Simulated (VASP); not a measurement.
# WSeS in VASP: single point with PBEsol+D4

Aim: the single point of WSeS with PBEsol+D4.

All numbers are computed with VASP 6.6.1; they aren't measurements. Logs are shortened: lines on timing, memory, paths and dates and some standing lists are left out, and cuts for length are marked.

## (1) The cell of the first run

The cell holds a slab with vacuum, 3 atoms: a = 3.189 Å, b = 3.189 Å, c = 26.000 Å, α = 90.00°, β = 90.00°, γ = 120.00°.

## (2) Single point, PBEsol+D4

INCAR reads:

```
SYSTEM = WSeS
PREC = Accurate ; ENCUT = 400
EDIFF = 1E-6 ; ISMEAR = 0
SIGMA = 0.04 ; LREAL = .False.
LASPH = .True. ; NELM = 120
ALGO = Normal ; ISIF = 2
LWAVE = .False. ; LCHARG = .True.
LDIPOL = .True. ; IDIPOL = 3
DIPOL = 0.5 0.5 0.357 ; GGA = PS
IVDW = 13 ; LELF = .True.
LVHAR = .True. ; LVACPOTAV = .True.
NBANDS = 20 ; GGA_COMPAT = .False.
NELMDL = -8
```

KPOINTS reads:

```
regular mesh
0
Gamma
  12 12 1
  0 0 0
```

POSCAR reads:

```
WSeS
1.0
    3.1894746860      0.0000000000      0.0000000000
   -1.5947373430      2.7621661028      0.0000000000
    0.0000000000      0.0000000000     26.0000000000
S W Se
1 1 1
Direct
    0.6666666667      0.3333333333      0.2956460700
    0.3333333333      0.6666666667      0.3548021469
    0.6666666667      0.3333333333      0.4204846889
```

Potentials or basis: VASP PAW PBE potentials, release 64 (S, W_sv, Se).

The run is started by

```bash
> cat potpaw_PBE.64/S/POTCAR potpaw_PBE.64/W_sv/POTCAR potpaw_PBE.64/Se/POTCAR > POTCAR
> mpirun -np 1 vasp_std > vasp.out
```

OUTCAR:

```text
SYSTEM = WSeS
   PREC = Accurate
   ENCUT = 400
   EDIFF = 1E-6
   ISMEAR = 0
   LREAL = .False.
   LASPH = .True.
   NELM = 120
   ISIF = 2
   GGA = PS
   IVDW = 13
   NELMDL = -8

 ion  position               nearest neighbor table
   1  0.667  0.333  0.296-   2 2.40   2 2.40   2 2.40
   2  0.333  0.667  0.355-   1 2.40   1 2.40   1 2.40   3 2.51   3 2.51   3 2.51
   3  0.667  0.333  0.420-   2 2.51   2 2.51   2 2.51

  LATTYP: Found a hexagonal cell.
 ALAT       =     3.1894746860
 C/A-ratio  =     8.1518126211

  Lattice vectors:

 A1 = (   3.1894746860,   0.0000000000,   0.0000000000)
 A2 = (  -1.5947373430,   2.7621661028,   0.0000000000)
 A3 = (   0.0000000000,   0.0000000000,  26.0000000000)

Analysis of symmetry for initial positions (statically):
=====================================================================
 Subroutine PRICEL returns:
 Original cell was already a primitive cell.

 Routine SETGRP: Setting up the symmetry group for a
 hexagonal supercell.

 Subroutine GETGRP returns: Found  6 space group operations
 (whereof  6 operations were pure point group operations)
 out of a pool of 24 trial point group operations.

The static configuration has the point symmetry C_3v.

Analysis of symmetry for dynamics (positions and initial velocities):
=====================================================================
 Subroutine PRICEL returns:
 Original cell was already a primitive cell.

 Routine SETGRP: Setting up the symmetry group for a
 hexagonal supercell.

 Subroutine GETGRP returns: Found  6 space group operations
 (whereof  6 operations were pure point group operations)
 out of a pool of 24 trial point group operations.

The dynamic configuration has the point symmetry C_3v.

 Subroutine INISYM returns: Found  6 space group operations
 (whereof  6 operations are pure point group operations),
 and found     1 'primitive' translations

----------------------------------------------------------------------------------------

                                     Primitive cell

  volume of cell :     229.0563

  direct lattice vectors                    reciprocal lattice vectors
     3.189474686  0.000000000  0.000000000     0.313531255  0.181017354  0.000000000
    -1.594737343  2.762166103  0.000000000     0.000000000  0.362034709  0.000000000
     0.000000000  0.000000000 26.000000000     0.000000000  0.000000000  0.038461538

  length of vectors
     3.189474686  3.189474686 26.000000000     0.362034709  0.362034709  0.038461538

  position of ions in fractional coordinates (direct lattice)
     0.666666667  0.333333333  0.295646070
     0.333333333  0.666666667  0.354802147
     0.666666667  0.333333333  0.420484689

  ion indices of the primitive-cell ions
   primitive index   ion index
                 1           1
                 2           2
                 3           3

----------------------------------------------------------------------------------------

 KPOINTS: regular mesh

Automatic generation of k-mesh.
 Grid dimensions read from file:
 generate k-points for:   12   12    1

 Generating k-lattice:

  Cartesian coordinates                     Fractional coordinates (reciprocal lattice)
     0.026127605  0.015084780  0.000000000     0.083333333  0.000000000  0.000000000
     0.000000000  0.030169559  0.000000000     0.000000000  0.083333333  0.000000000
     0.000000000  0.000000000  0.038461538     0.000000000  0.000000000  1.000000000

  Length of vectors
     0.030169559  0.030169559  0.038461538

  Shift w.r.t. Gamma in fractional coordinates (k-lattice)
     0.000000000  0.000000000  0.000000000

 Subroutine IBZKPT returns following result:
 ===========================================

 Found     19 irreducible k-points:

 Following reciprocal coordinates:
            Coordinates               Weight
  0.000000  0.000000  0.000000      1.000000
  0.083333  0.000000  0.000000      6.000000
  0.166667  0.000000  0.000000      6.000000
  0.250000  0.000000  0.000000      6.000000
  0.333333 -0.000000  0.000000      6.000000
  0.416667 -0.000000  0.000000      6.000000
[... 11 lines left out ...]
  0.333333  0.250000  0.000000     12.000000
  0.333333  0.333333  0.000000      2.000000
   k-points           NKPTS =     19   k-points in BZ     NKDIM =     19   number of bands    NBANDS=     20
   number of dos      NEDOS =    301   number of ions     NIONS =      3
   total plane-waves  NPLWV = 103680
   dimension x,y,z NGX =    24 NGY =   24 NGZ =  180
   dimension x,y,z NGXF=    48 NGYF=   48 NGZF=  360
   ions per type =               1   1   1
   NGX,Y,Z   is equivalent  to a cutoff of  12.51, 12.51, 11.51 a.u.
   NGXF,Y,Z  is equivalent  to a cutoff of  25.02, 25.02, 23.02 a.u.
 SYSTEM =  WSeS
   PREC   = accura    normal or accurate (medium, high low for compatibility)
   ISTART =      0    job   : 0-new  1-cont  2-samecut
   ICHARG =      2    charge: 1-file 2-atom 10-const
   ISPIN  =      1    spin polarized calculation?
   LNONCOLLINEAR =      F non collinear calculations
   LSORBIT =      F    spin-orbit coupling
   LASPH  =      T    aspherical Exc in radial PAW
   ENCUT  =  400.0 eV  29.40 Ry    5.42 a.u.   5.20  5.20 42.40*2*pi/ulx,y,z
   NELM   =    120;   NELMIN=  2; NELMDL= -8     # of ELM steps
   EDIFF  = 0.1E-05   stopping-criterion for ELM
   LREAL  =      F    real-space projection
   EDIFFG = 0.1E-04   stopping-criterion for IOM
   NSW    =      0    number of steps for IOM
   IBRION =     -1    ionic relax: 0-MD 1-quasi-New 2-CG
   NFREE  =      0    steps in history (QN), initial steepest desc. (CG)
   ISIF   =      2    stress and relaxation
   ISYM   =      2    0-nonsym 1-usesym 2-fastsym
   POTIM  = 0.5000    time-step for ionic-motion
   TEBEG  =    0.0;   TEEND  =   0.0 temperature during run
   PSTRESS=    0.0 pullay stress
   NELECT =      26.0000    total number of electrons
   NUPDOWN=      -1.0000    fix difference up-down
   EMIN   =  10.00;   EMAX   =-10.00  energy-range for DOS
   EFERMI =   0.00;   METHOD = LEGACY
   ISMEAR =     0;   SIGMA  =   0.04  broadening in eV -4-tet -1-fermi 0-gaus
   EFERMI_NEDOS =   21; number of points for ismear=-14 and -15
   IALGO  =     38    algorithm
   IMIX   =      4    mixing-type and parameters
     AMIX     =   0.40;   BMIX     =  1.00
     AMIX_MAG =   1.60;   BMIX_MAG =  1.00
  volume/ion in A,a.u.               =      76.35       515.25
  Fermi-wavevector in a.u.,A,eV,Ry     =   0.792657  1.497904  8.548605  0.628305
  Thomas-Fermi vector in A             =   1.898438
   LORBIT       =      0    0 simple, 1 ext, 2 COOP (PROOUT), +10 PAW based schemes
   GGA     = PS    functional components
   LHFCALC =     F    Hartree Fock is set to
   AEXX    =    0.0000 exact exchange contribution
   IVDW    =    13    specifies the selected vdW correction
   LEPSILON=     F    determine dielectric tensor
   LRPA    =     F    only Hartree local field effects (RPA)
 non-spin polarized calculation
 Gauss-broadening in eV      SIGMA  =   0.04
  energy-cutoff  :      400.00
  volume of cell :      229.06
 maximum number of plane-waves:      4192
 NGX is ok and might be reduce to    24
   NGX = 11   NGY = 11   NGZ = 85

 dipolmoment           0.000000      0.000000      0.000015 electrons x Angstroem

 number of electron      26.0000001 magnetization

 dipolmoment           0.000000      0.000000     -0.033094 electrons x Angstroem

 Free energy of the ion-electron system (eV)
  ---------------------------------------------------
  ext. energy  EPLUGINS =         0.00000000
  ---------------------------------------------------
  free energy    TOTEN  =       -24.20869783 eV

  energy without entropy =      -24.20869783  energy(sigma->0) =      -24.20869783

 E-fermi :  -2.2201     XC(G=0):  -3.0857

 val. band max:       -2.5324341708   @ k =   0.3333   0.3333   0.0000
 cond. band min:      -0.7204048126   @ k =   0.1667   0.1667   0.0000
 fundamental gap:      1.8120293582
 Fermi energy:        -2.2201091514

 k-point     1 :       0.0000    0.0000    0.0000
  band No.  band energies     occupation
      1     -76.4019      2.00000
      2     -40.6907      2.00000
      3     -40.4967      2.00000
      4     -40.4967      2.00000
      5     -17.5228      2.00000
      6     -15.9390      2.00000
[... 12 lines left out ...]
     19       2.7395      0.00000
     20       2.9008      0.00000

 k-point     2 :       0.0833    0.0000    0.0000
  band No.  band energies     occupation
      1     -76.4008      2.00000
      2     -40.6865      2.00000
      3     -40.5192      2.00000
      4     -40.5019      2.00000
      5     -17.4060      2.00000
      6     -15.8860      2.00000
[... 12 lines left out ...]
     19       2.9933      0.00000
     20       3.0407      0.00000

 k-point     3 :       0.1667    0.0000    0.0000
  band No.  band energies     occupation
      1     -76.3977      2.00000
      2     -40.6751      2.00000
      3     -40.5803      2.00000
      4     -40.5162      2.00000
      5     -17.0713      2.00000
      6     -15.7350      2.00000
[... 12 lines left out ...]
     19       3.4470      0.00000
     20       3.4506      0.00000

 k-point     4 :       0.2500    0.0000    0.0000
  band No.  band energies     occupation
      1     -76.3936      2.00000
      2     -40.6628      2.00000
      3     -40.6593      2.00000
      4     -40.5356      2.00000
      5     -16.5673      2.00000
      6     -15.5119      2.00000
[... 314 lines left out ...]
 k-point    18 :       0.3333    0.2500    0.0000
  band No.  band energies     occupation
      1     -76.3839      2.00000
      2     -40.7677      2.00000
      3     -40.6693      2.00000
      4     -40.6223      2.00000
      5     -15.0410      2.00000
      6     -14.8269      2.00000
[... 12 lines left out ...]
     19       5.0407      0.00000
     20       6.3616      0.00000

 k-point    19 :       0.3333    0.3333    0.0000
  band No.  band energies     occupation
      1     -76.3834      2.00000
      2     -40.7417      2.00000
      3     -40.7090      2.00000
      4     -40.6202      2.00000
      5     -14.9441      2.00000
      6     -14.7698      2.00000
[... 12 lines left out ...]
     19       4.4203      0.00000
     20       6.6452      0.00000

------------------------ aborting loop because EDIFF is reached ----------------------------------------

  DFT-D4 for vdW energy calculation

  Edisp (eV):   -0.55530

  FORCE on cell =-STRESS in cart. coord.  units (eV):
  Direction    XX          YY          ZZ          XY          YZ          ZX
  --------------------------------------------------------------------------------------
  -------------------------------------------------------------------------------------
  Total       0.11574     0.11574     0.19973     0.00000     0.00000     0.00000
  in kB       0.80956     0.80956     1.39708     0.00000     0.00000     0.00000
  external pressure =        1.01 kB  Pullay stress =        0.00 kB

 VOLUME and BASIS-vectors are now :
 -----------------------------------------------------------------------------
  energy-cutoff  :      400.00
  volume of cell :      229.06
      direct lattice vectors                 reciprocal lattice vectors
     3.189474686  0.000000000  0.000000000     0.313531255  0.181017354  0.000000000
    -1.594737343  2.762166103  0.000000000     0.000000000  0.362034709  0.000000000
     0.000000000  0.000000000 26.000000000     0.000000000  0.000000000  0.038461538

 POSITION                                       TOTAL-FORCE (eV/Angst)
 -----------------------------------------------------------------------------------
      1.59474      0.92072      7.68680         0.000000      0.000000     -0.020025
     -0.00000      1.84144      9.22486        -0.000000      0.000000     -0.089914
      1.59474      0.92072     10.93260         0.000000      0.000000      0.109939
 -----------------------------------------------------------------------------------
    total drift:                                0.000000      0.000000      0.000801

  FREE ENERGIE OF THE ION-ELECTRON SYSTEM (eV)
  ---------------------------------------------------
  free  energy   TOTEN  =       -24.7640025690 eV

  energy  without entropy=      -24.7640025690  energy(sigma->0) =      -24.76400257

 vacuum level on the upper side and lower side of the slab         2.557         3.237
```

Run time: 2.4 min. Hardware: 1 thread of Intel Xeon 8481C, shared host; peak memory 0.33 GiB.

Results:

* Free energy: -24.7640 eV
* Largest force: 0.110 eV/Å
* Band gap on the k mesh: 1.81 eV (least direct gap 1.90 eV)
* Dispersion energy per atom: -0.185 eV

Forces in eV/Å, atoms in the order of the input:
```
S    0.000  0.000 -0.020
W    0.000  0.000 -0.090
Se   0.000  0.000  0.110
```

Levels at points of the mesh, in eV from the valence-band top:
| k point | band 9 | band 10 | band 11 | band 12 | band 13 | band 14 | band 15 | band 16 | band 17 | band 18 |
| --- | --- | --- | --- | --- | --- | --- | --- | --- | --- | --- |
| (0.00, 0.00, 0.00) | -2.66 | -2.36 | -1.19 | -1.19 | -0.21 | 3.08 | 3.08 | 3.38 | 3.38 | 4.57 |
| (0.50, 0.00, 0.00) | -4.36 | -3.23 | -2.22 | -0.96 | -0.89 | 2.87 | 3.12 | 3.95 | 4.77 | 4.96 |

Caveat: the PAW data sets were made with another functional, which shifts forces and pressure a little; spin-orbit coupling is left out, which moves the levels of the heavy elements.
